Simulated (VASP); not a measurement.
# AgBr (Fm-3m) in VASP: a series of runs, part 2 of 2

VASP 6.6.1. Earlier steps stand in the parts before.

## Step 3: Relaxation of cell and atoms, revPBE+D3(BJ)

The input, INCAR:

```
ALGO     = Normal         # electronic algorithm
EDIFF    = 1E-7           # SCF threshold, eV
EDIFFG   = -0.02          # ionic threshold
ENCUT    = 500            # plane-wave cutoff, eV
GGA      = RE             # functional
GGA_COMPAT= F            
IBRION   = 2              # ionic algorithm
ISIF     = 3              # what is computed and relaxed
ISMEAR   = -1             # smearing method
IVDW     = 12             # dispersion correction
LASPH    = T              # aspherical terms in the spheres
LCHARG   = F              # write CHGCAR
LREAL    = F              # projectors in reciprocal space
LWAVE    = F              # write WAVECAR
NELM     = 120            # most SCF steps
NELMIN   = 4            
NSW      = 80             # ionic steps
PREC     = Accurate       # precision mode
SIGMA    = 0.05           # smearing width, eV
```

The input, KPOINTS:

```
k-points
0
Gamma
  8 8 8
```

The input, POSCAR:

```
AgBr
1.0
    0.0000000000      2.8701500000      2.8701500000
    2.8701500000      0.0000000000      2.8701500000
    2.8701500000      2.8701500000      0.0000000000
Ag Br
1 1
Direct
    0.0000000000      0.0000000000      0.0000000000
    0.5000000000      0.5000000000      0.5000000000
```

Potentials or basis: VASP PAW PBE potentials, release 64 (Ag, Br).

Run with:

```bash
cat potpaw_PBE.64/Ag/POTCAR potpaw_PBE.64/Br/POTCAR > POTCAR
mpirun -np 1 vasp_std > vasp.out
```

OUTCAR:

```text
EDIFF = 1E-7
   EDIFFG = -0.02
   ENCUT = 500
   GGA = RE
   IBRION = 2
   ISIF = 3
   ISMEAR = -1
   IVDW = 12
   LASPH = T
   LREAL = F
   NELM = 120
   NELMIN = 4
   NSW = 80
   PREC = Accurate
 IVDW          = 12

 ion  position               nearest neighbor table
   1  0.000  0.000  0.000-   2 2.87   2 2.87   2 2.87   2 2.87   2 2.87   2 2.87
   2  0.500  0.500  0.500-   1 2.87   1 2.87   1 2.87   1 2.87   1 2.87   1 2.87

  LATTYP: Found a face centered cubic cell.
 ALAT       =     5.7403000000

  Lattice vectors:

 A1 = (   0.0000000000,   2.8701500000,   2.8701500000)
 A2 = (   2.8701500000,   0.0000000000,   2.8701500000)
 A3 = (   2.8701500000,   2.8701500000,   0.0000000000)

Analysis of symmetry for initial positions (statically):
=====================================================================
 Subroutine PRICEL returns:
 Original cell was already a primitive cell.

 Routine SETGRP: Setting up the symmetry group for a
 face centered cubic supercell.

 Subroutine GETGRP returns: Found 48 space group operations
 (whereof 48 operations were pure point group operations)
 out of a pool of 48 trial point group operations.

The static configuration has the point symmetry O_h .

Analysis of symmetry for dynamics (positions and initial velocities):
=====================================================================
 Subroutine PRICEL returns:
 Original cell was already a primitive cell.

 Routine SETGRP: Setting up the symmetry group for a
 face centered cubic supercell.

 Subroutine GETGRP returns: Found 48 space group operations
 (whereof 48 operations were pure point group operations)
 out of a pool of 48 trial point group operations.

The dynamic configuration has the point symmetry O_h .

 Subroutine INISYM returns: Found 48 space group operations
[... 177 lines left out ...]

  FREE ENERGIE OF THE ION-ELECTRON SYSTEM (eV)
  ---------------------------------------------------
  free  energy   TOTEN  =        -5.7412429541 eV

  energy  without entropy=       -5.7412372512  energy(sigma->0) =       -5.74124010

--------------------------------------- Ionic step        2  -------------------------------------------

 number of electron      18.0000000 magnetization

 Free energy of the ion-electron system (eV)
  ---------------------------------------------------
  ext. energy  EPLUGINS =         0.00000000
  ---------------------------------------------------
  free energy    TOTEN  =        -4.29681423 eV

  energy without entropy =       -4.29680840  energy(sigma->0) =       -4.29681131

 E-fermi :   4.3643     XC(G=0):  -9.7914

 val. band max:        3.8965483157   @ k =   0.5000   0.0000   0.0000
 cond. band min:       4.6859609872   @ k =   0.0000   0.0000   0.0000
 fundamental gap:      0.7894126715
 Fermi energy:         4.3643308194

 k-point     1 :       0.0000    0.0000    0.0000
  band No.  band energies     occupation
      1     -11.2624      2.00000
      2       1.0530      2.00000
      3       1.0530      2.00000
      4       1.0533      2.00000
      5       1.0533      2.00000
      6       1.0533      2.00000
      7       1.9030      2.00000
      8       1.9030      2.00000
      9       1.9030      2.00000
     10       4.6860      0.00321
     11      13.8434      0.00000
     12      13.8434      0.00000
     13      13.8434      0.00000
[... 354 lines left out ...]
  band No.  band energies     occupation
      1     -10.7647      2.00000
      2      -1.0338      2.00000
      3      -0.2737      2.00000
      4      -0.2433      2.00000
      5       1.3195      2.00000
      6       1.3754      2.00000
      7       1.6642      2.00000
      8       2.6820      2.00000
      9       3.2723      2.00000
     10       8.4796      0.00000
     11       9.2203      0.00000
     12      11.7970      0.00000
     13      11.9221      0.00000

 [... further k-points ...]

------------------------ aborting loop because EDIFF is reached ----------------------------------------

 Edisp (eV)   -1.44610

 E8    (eV) :    -0.9993

  FORCE on cell =-STRESS in cart. coord.  units (eV):
  Direction    XX          YY          ZZ          XY          YZ          ZX
  --------------------------------------------------------------------------------------
  -------------------------------------------------------------------------------------
  Total      -0.00784    -0.00784    -0.00784     0.00000     0.00000     0.00000
  in kB      -0.26967    -0.26967    -0.26967     0.00000     0.00000     0.00000
  external pressure =       -0.27 kB  Pullay stress =        0.00 kB

 VOLUME and BASIS-vectors are now :
 -----------------------------------------------------------------------------
  energy-cutoff  :      500.00
  volume of cell :       46.58
      direct lattice vectors                 reciprocal lattice vectors
     0.000000000  2.855701152  2.855701152    -0.175088349  0.175088349  0.175088349
     2.855701152  0.000000000  2.855701152     0.175088349 -0.175088349  0.175088349
     2.855701152  2.855701152  0.000000000     0.175088349  0.175088349 -0.175088349

 POSITION                                       TOTAL-FORCE (eV/Angst)
 -----------------------------------------------------------------------------------
      0.00000      0.00000      0.00000        -0.000000     -0.000000     -0.000000
      2.85570      2.85570      2.85570         0.000000      0.000000      0.000000
 -----------------------------------------------------------------------------------
    total drift:                               -0.000000      0.000000      0.000000

  FREE ENERGIE OF THE ION-ELECTRON SYSTEM (eV)
  ---------------------------------------------------
  free  energy   TOTEN  =        -5.7429158594 eV

  energy  without entropy=       -5.7429100357  energy(sigma->0) =       -5.74291295

 reached required accuracy - stopping structural energy minimisation
```

OSZICAR:

```text
N       E                     dE             d eps       ncg     rms          rms(c)
DAV:   1     0.101243920104E+03    0.10124E+03   -0.83362E+03   762   0.118E+03
DAV:   2    -0.467508583702E+00   -0.10171E+03   -0.96320E+02   899   0.249E+02
DAV:   3    -0.440309648997E+01   -0.39356E+01   -0.39236E+01   879   0.512E+01
[... 16 lines left out ...]
DAV:   4    -0.429681157524E+01    0.23428E-03   -0.63431E-04   809   0.249E-01    0.787E-02
DAV:   5    -0.429682008862E+01   -0.85134E-05   -0.17833E-04   839   0.216E-01    0.326E-02
DAV:   6    -0.429681458199E+01    0.55066E-05   -0.48297E-05   779   0.101E-01    0.457E-03
DAV:   7    -0.429681418801E+01    0.39398E-06   -0.15204E-06   774   0.123E-02    0.386E-03
DAV:   8    -0.429681422605E+01   -0.38040E-07   -0.23528E-07   769   0.505E-03
   2 F= -.57429159E+01 E0= -.57429129E+01  d E =-.167291E-02
```

CONTCAR:

```text
AgBr
   1.00000000000000
     0.0000000000000000    2.8557011522915290    2.8557011522915290
     2.8557011522915290    0.0000000000000000    2.8557011522915290
     2.8557011522915290    2.8557011522915290    0.0000000000000000
  Ag              Br
     1     1
Direct
     0.0000000000000000    0.0000000000000000    0.0000000000000000
     0.5000000000000000    0.5000000000000000    0.5000000000000000

  0.00000000E+00  0.00000000E+00  0.00000000E+00
  0.00000000E+00  0.00000000E+00  0.00000000E+00
```

Wall time 27 s (1 thread of Intel Xeon Platinum 8375C at 2.90GHz (Ice Lake), shared host); peak memory 0.19 GiB.

Results:

| Item | Value |
| --- | --- |
| Free energy | -5.7429 eV |
| Relaxed volume | 23.29 Å³/atom |
| Relaxed cell | a = 4.039 Å, b = 4.039 Å, c = 4.039 Å, α = 60.00°, β = 60.00°, γ = 60.00° |
| Space group after relaxing (to 0.1 Å) | Fm-3m (No. 225) |
| Energy gained by relaxing | 0.8 meV/atom |
| Ionic steps | 2 |
| Pressure after relaxing | 0.0 GPa |
| Band gap on the k mesh | 0.79 eV (least direct gap 2.78 eV) |
| Dispersion energy per atom | -0.723 eV |

The path:
| step | energy change (eV) | largest force (eV/Å) | pressure (GPa) | volume (Å³) |
| --- | --- | --- | --- | --- |
| 1 | 0.0000 | 0.0000 | -0.71 | 47.29 |
| 2 | -0.0017 | 0.0000 | -0.03 | 46.58 |

Final structure:
```
Ag Br
1.0
     0.00000    2.85570    2.85570
     2.85570    0.00000    2.85570
     2.85570    2.85570    0.00000
Ag Br
1 1
Direct
  0.00000 0.00000 0.00000
  0.50000 0.50000 0.50000
```

Caveat: semilocal functionals underestimate gaps, and a narrow one can read as zero; the PAW data sets were made with another functional, which shifts forces and pressure a little. A k mesh can miss the band edges.
